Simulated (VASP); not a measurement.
# MgO (P6_3/mmc) in VASP: further runs, part 2 of 2

VASP 6.6.1. Earlier steps stand in the parts before.

## (3) Single point, PBE0

Input file POSCAR:

```
MgO
1.0
    3.4840197800      0.0000000000      0.0000000000
   -1.7420098900      3.0172496368      0.0000000000
    0.0000000000      0.0000000000      4.1853204555
Mg O
2 2
Direct
    0.3333333333      0.6666666667      0.2500000000
    0.6666666667      0.3333333333      0.7500000000
    0.6666666667      0.3333333333      0.2500000000
    0.3333333333      0.6666666667      0.7500000000
```

Input file INCAR.step1:

```
  PREC = Accurate
  ENCUT = 520
  EDIFF = 1E-5
  ISMEAR = 0
  SIGMA = 0.01
  LREAL = F
  LASPH = T
  NELM = 100
  ALGO = Normal
  ISIF = 2
  LWAVE = T
  LCHARG = F
  GGA = PE
  NBANDS = 16
```

Input file INCAR.step2:

```
  PREC = Accurate
  ENCUT = 520
  EDIFF = 1E-7
  ISMEAR = 0
  SIGMA = 0.01
  LREAL = F
  LASPH = T
  NELM = 100
  ALGO = Normal
  ISIF = 2
  LWAVE = F
  LCHARG = F
  GGA = PE
  LHFCALC = T
  AEXX = 0.25
  PRECFOCK = Normal
  ISTART = 1
  NBANDS = 16
```

Input file KPOINTS:

```
regular mesh
0
Gamma
  6 6 4
```

Potentials or basis: VASP PAW PBE potentials, release 64 (Mg, O).

Run with:

```bash
$ cat potpaw_PBE.64/Mg/POTCAR potpaw_PBE.64/O/POTCAR > POTCAR
$ cp INCAR.step1 INCAR
$ mpirun -np 1 vasp_std > vasp.out
$ cp INCAR.step2 INCAR
$ mpirun -np 1 vasp_std > vasp.out
```

OUTCAR:

```text
PREC = Accurate
   ENCUT = 520
   EDIFF = 1E-7
   ISMEAR = 0
   LREAL = F
   LASPH = T
   NELM = 100
   ISIF = 2
   GGA = PE
   LHFCALC = T
   AEXX = 0.25
   PRECFOCK = Normal
   ISTART = 1

 ion  position               nearest neighbor table
   1  0.333  0.667  0.250-   3 2.01   3 2.01   3 2.01   4 2.09   4 2.09   2 2.90   2 2.90   2 2.90
                             2 2.90   2 2.90   2 2.90
   2  0.667  0.333  0.750-   4 2.01   4 2.01   4 2.01   3 2.09   3 2.09   1 2.90   1 2.90   1 2.90
                             1 2.90   1 2.90   1 2.90
   3  0.667  0.333  0.250-   1 2.01   1 2.01   1 2.01   2 2.09   2 2.09
   4  0.333  0.667  0.750-   2 2.01   2 2.01   2 2.01   1 2.09   1 2.09

  LATTYP: Found a hexagonal cell.
 ALAT       =     3.4840197800
 C/A-ratio  =     1.2012906699

  Lattice vectors:

 A1 = (   3.4840197800,   0.0000000000,   0.0000000000)
 A2 = (  -1.7420098900,   3.0172496368,   0.0000000000)
 A3 = (   0.0000000000,   0.0000000000,   4.1853204555)

Analysis of symmetry for initial positions (statically):
=====================================================================
 Subroutine PRICEL returns:
 Original cell was already a primitive cell.

 Routine SETGRP: Setting up the symmetry group for a
 hexagonal supercell.

 Subroutine GETGRP returns: Found 24 space group operations
 (whereof 12 operations were pure point group operations)
 out of a pool of 24 trial point group operations.

The static configuration has the point symmetry D_3d.
 The point group associated with its full space group is D_6h.

Analysis of symmetry for dynamics (positions and initial velocities):
=====================================================================
 Subroutine PRICEL returns:
 Original cell was already a primitive cell.
[... 134 lines left out ...]
   GGA     = PE    functional components
   LHFCALC =     T    Hartree Fock is set to
   PRECFOCK=normal    Normal, Fast or Accurate (Low or Medium for compatibility)
   ENCUT4O =  -1.0   cutoff for four orbital integrals eV
   NKREDX  =     1    reduce k-point grid by
   NKREDY  =     1    reduce k-point grid by
   NKREDZ  =     1    reduce k-point grid by
   AEXX    =    0.2500 exact exchange contribution
   HFSCREEN=    0.0000 screening length (either q_TF or 0.3 A-1)
   HFSCREENC=   0.0000 screening length for correlation (either q_TF or 0.3 A-1)
   ENCUTFOCK=  -1.0 apply spherical cutoff to Coloumb kernel
   IVDW    =     0    specifies the selected vdW correction
   LEPSILON=     F    determine dielectric tensor
   LRPA    =     F    only Hartree local field effects (RPA)
 non-spin polarized calculation
 Gauss-broadening in eV      SIGMA  =   0.01
  energy-cutoff  :      520.00
  volume of cell :       44.00
 maximum number of plane-waves:      1204
 NGX is ok and might be reduce to    28

 number of electron      15.9999998 magnetization

 Free energy of the ion-electron system (eV)
  ---------------------------------------------------
  ext. energy  EPLUGINS =         0.00000000
  ---------------------------------------------------
  free energy    TOTEN  =       -29.36633427 eV

  energy without entropy =      -29.36633427  energy(sigma->0) =      -29.36633427

 E-fermi :   0.4586     XC(G=0):  -7.9074

 val. band max:        0.3863969941   @ k =   0.0000   0.0000   0.0000
 cond. band min:       6.1325846528   @ k =   0.0000   0.0000   0.0000
 fundamental gap:      5.7461876586
 Fermi energy:         0.4585897159

 k-point     1 :       0.0000    0.0000    0.0000
  band No.  band energies     occupation
      1     -18.1061      2.00000
      2     -16.6340      2.00000
      3      -3.5591      2.00000
      4      -1.4921      2.00000
      5      -1.4921      2.00000
      6      -0.4651      2.00000
[... 376 lines left out ...]
      3      -3.4763      2.00000
      4      -3.4763      2.00000
      5      -2.2628      2.00000
      6      -2.2628      2.00000
[... 8 lines left out ...]
     15      20.6579      0.00000
     16      20.6579      0.00000

------------------------ aborting loop because EDIFF is reached ----------------------------------------

  FORCE on cell =-STRESS in cart. coord.  units (eV):
  Direction    XX          YY          ZZ          XY          YZ          ZX
  --------------------------------------------------------------------------------------
  -------------------------------------------------------------------------------------
  Total       -0.0548915     -0.0548915     -0.0909151      0.0000000     -0.0000000     -0.0000000
  in kB       -1.9989195     -1.9989195     -3.3107456      0.0000000     -0.0000000     -0.0000000
  external PRESSURE =      -2.4361949 kB  Pullay stress =       0.0000000 kB

 VOLUME and BASIS-vectors are now :
 -----------------------------------------------------------------------------
  energy-cutoff  :      520.00
  volume of cell :       44.00
      direct lattice vectors                 reciprocal lattice vectors
     3.484019780  0.000000000  0.000000000     0.287024777  0.165713832  0.000000000
    -1.742009890  3.017249637  0.000000000     0.000000000  0.331427664  0.000000000
     0.000000000  0.000000000  4.185320456     0.000000000  0.000000000  0.238930331

 POSITION                                       TOTAL-FORCE (eV/Angst)
 -----------------------------------------------------------------------------------
     -0.00000      2.01150      1.04633         0.000000     -0.000000     -0.000000
      1.74201      1.00575      3.13899        -0.000000      0.000000     -0.000000
      1.74201      1.00575      1.04633        -0.000000     -0.000000     -0.000000
     -0.00000      2.01150      3.13899         0.000000      0.000000      0.000000
 -----------------------------------------------------------------------------------
    total drift:                                0.000000      0.000000     -0.000000

  FREE ENERGIE OF THE ION-ELECTRON SYSTEM (eV)
  ---------------------------------------------------
  free  energy   TOTEN  =       -29.3663342653 eV

  energy  without entropy=      -29.3663342653  energy(sigma->0) =      -29.36633427
```

Run time: 15 min. Hardware: 1 thread of AMD EPYC 9R45 (Zen 5), shared host; peak memory 0.16 GiB.

Results:

| Item | Value |
| --- | --- |
| Free energy | -29.3663 eV |
| Pressure | -0.2 GPa |
| Band gap on the k mesh | 5.75 eV |

Stress tensor (GPa, compression positive):
```
-0.20  0.00  0.00
 0.00 -0.20  0.00
 0.00  0.00 -0.33
```

Caveat: the PAW data sets were made with another functional, which shifts forces and pressure a little.

## (4) Single point, HSE06

Input file POSCAR:

```
MgO
1.0
    3.4841199596      0.0000000000      0.0000000000
   -1.7420599798      3.0173363948      0.0000000000
    0.0000000000      0.0000000000      4.1837010379
Mg O
2 2
Direct
    0.3333333333      0.6666666667      0.2500000000
    0.6666666667      0.3333333333      0.7500000000
    0.6666666667      0.3333333333      0.2500000000
    0.3333333333      0.6666666667      0.7500000000
```

Input file INCAR.step1:

```
  PREC = Accurate
  ENCUT = 520
  EDIFF = 1E-5
  ISMEAR = -1
  SIGMA = 0.02
  LREAL = F
  LASPH = T
  NELM = 80
  ALGO = Normal
  ISIF = 2
  LWAVE = T
  GGA = PE
  NBANDS = 16
```

Input file INCAR.step2:

```
  PREC = Accurate
  ENCUT = 520
  EDIFF = 1E-6
  ISMEAR = -1
  SIGMA = 0.02
  LREAL = F
  LASPH = T
  NELM = 80
  ALGO = Normal
  ISIF = 2
  LWAVE = F
  LCHARG = T
  GGA = PE
  LHFCALC = T
  HFSCREEN = 0.2079
  PRECFOCK = Normal
  LELF = T
  LVHAR = T
  ISTART = 1
  NBANDS = 16
```

Input file KPOINTS:

```
Automatic mesh
0
Gamma
  6 6 4
```

Run with:

```bash
$ cat potpaw_PBE.64/Mg/POTCAR potpaw_PBE.64/O/POTCAR > POTCAR
$ cp INCAR.step1 INCAR
$ mpirun -np 1 vasp_std > vasp.out
$ cp INCAR.step2 INCAR
$ mpirun -np 1 vasp_std > vasp.out
```

Wall time 16 min (1 thread of AMD EPYC 9R45 (Zen 5), shared host); peak memory 0.26 GiB.

The run converged. Its results:

| Property | Result |
| --- | --- |
| Free energy | -28.2146 eV |
| Pressure | -0.1 GPa |
| Band gap on the k mesh | 5.02 eV |

Stress tensor (GPa, compression positive):
```
-0.11  0.00  0.00
 0.00 -0.11  0.00
 0.00  0.00 -0.23
```

Levels at points of the mesh, in eV from the valence-band top:
```csv
k point,band 5,band 6,band 7,band 8,band 9,band 10,band 11,band 12
"(0.00, 0.00, 0.00)",-1.87,-0.85,-0.85,0.00,5.02,11.27,14.27,14.44
"(0.50, 0.00, 0.00)",-2.52,-2.08,-1.39,-0.56,8.69,10.98,11.59,14.14
"(0.00, 0.00, 0.50)",-1.38,-1.38,-1.38,-1.38,8.16,8.16,14.78,14.78
"(0.50, 0.00, 0.50)",-1.65,-1.65,-0.87,-0.87,9.02,9.02,14.09,14.09
```

Caveat: the PAW data sets were made with another functional, which shifts forces and pressure a little.

## (5) The runs side by side

```tsv
level	cell	smearing	screening parameter	gap on the mesh (eV)	pressure (GPa)
HSE06	a = 3.484, b = 3.484, c = 4.185 Å, angles 90.0, 90.0, 120.0°, 4 atoms	gaussian 0.01 eV	0.2079 1/Å	5.02	-0.2
PBE0	a = 3.484, b = 3.484, c = 4.185 Å, angles 90.0, 90.0, 120.0°, 4 atoms	gaussian 0.01 eV	-	5.75	-0.2
HSE06	a = 3.484, b = 3.484, c = 4.184 Å, angles 90.0, 90.0, 120.0°, 4 atoms	fermi-dirac 0.02 eV	0.2079 1/Å	5.02	-0.1
```

Alike in all rows: task single point; potentials or basis VASP PAW PBE potentials, release 64 (Mg, O); no spin polarisation; k mesh 6 × 6 × 4; cutoff (eV) 520.

On the cell as given the gap runs from 5.02 eV (HSE06) to 5.75 eV (PBE0).

Caveats: the PAW data sets were made with another functional, which shifts forces and pressure a little.

Absolute energies hang on the potentials; compare differences alone.
